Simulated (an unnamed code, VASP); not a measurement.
**NiGe3: VASP beside the unnamed code**

```
Ni Ge
1.0
     3.13372    0.00826   -0.00006
    -1.55967    2.72337   -0.00006
    -0.00054   -0.00021   15.51230
Ni Ge
2 6
Cartesian
  -0.0065 0.0000 -0.0005
  0.0025 0.0013 7.7567
  -0.0004 1.8151 1.6292
  1.5686 0.9170 9.3857
  0.0107 1.8168 6.1270
  1.5606 0.9162 13.8824
  0.0052 1.8247 11.6339
  1.5795 0.9030 3.8783
```

Change from the starting cell: cell x1, atoms moved at random (sigma 0.15 Å) and cell strained at random (1.5 %), then relaxed without symmetry.

Alike in both runs: functional PBE; k mesh 6 × 6 × 2; occupations gaussian, width 0.2 eV; no spin polarisation.

The unnamed code relaxed the structure, and its values are those at the end. VASP's run is a single point on that final structure, the one shown.

```csv
,VASP,unnamed code
version,VASP 6.6.1,unnamed code
potentials or method,"VASP PAW PBE potentials, release 64 (Ni, Ge_d), cutoff 520 eV","scalar-relativistic, plane waves, PAW"
valence electrons in the cell,104,120
```

|  | VASP | unnamed code | unnamed code less VASP |
| --- | --- | --- | --- |
| gap on the k mesh at the Fermi level (eV) | none | none | - |
| pressure (GPa) | 0.0 | 0.0 | 0.00 |
| rms of the force components (eV/Å) | 0.003 | 0.004 | +0.0011 |

A gap of «none» marks a metal or a gap that the smearing closes. VASP's potentials hold 104 valence electrons a cell and the unnamed code's 120, so a difference there can come from the potentials and not from the codes.

The k mesh is coarse, so the values compare programs but aren't converged.

Run times:

|  | VASP | unnamed code |
| --- | --- | --- |
| wall time | not given | 204 s |
| run on | 1 core | 1 thread |
| processor | Intel Xeon 8259CL | Intel Xeon Platinum 8259CL (Skylake/Cascade Lake) |
| launch command | `mpirun -np 1 vasp_std > vasp.out` | `dft run input.yaml --threads 1 --pin off --max-ram 2560MiB --backend cpu --events-out ev --progress --plain --runs-dir out` |

Each run was timed once on a shared host, so it is rough. The unnamed code's time covers its whole relaxation, of 6 steps. The unnamed code was a development build.
